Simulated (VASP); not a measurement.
A run of VASP 6.6.1:

File INCAR:

```
PREC = Accurate ; ENCUT = 520
EDIFF = 1E-6 ; ISMEAR = 0
SIGMA = 0.05 ; LREAL = False
LASPH = True ; NELM = 100
ALGO = Normal ; ISIF = 2
LWAVE = False ; LCHARG = False
GGA = PS ; NBANDS = 15
```

KPOINTS

```
regular mesh
0
Gamma
  8 8 8
```

The input POSCAR:

```
BaTe
1.0
    0.0000000000      3.5165621530      3.5165621530
    3.5165621530      0.0000000000      3.5165621530
    3.5165621530      3.5165621530      0.0000000000
Ba Te
1 1
Direct
    0.5000000000      0.5000000000      0.5000000000
    0.0000000000      0.0000000000      0.0000000000
```

Potentials or basis: VASP PAW PBE potentials, release 64 (Ba_sv, Te).

Launch:

```sh
$ cat potpaw_PBE.64/Ba_sv/POTCAR potpaw_PBE.64/Te/POTCAR > POTCAR
$ mpirun -np 1 vasp_std > vasp.out
```

Hardware: 1 thread of Oxide Virtual Turin-like Processor, with other jobs on the host.

Q: How long does it take, and how much memory?

A: It took 73 s on 1 thread of Oxide Virtual Turin-like Processor, with other jobs on the host, peak memory 0.22 GiB. Counts: scf iterations 13, k points 29.
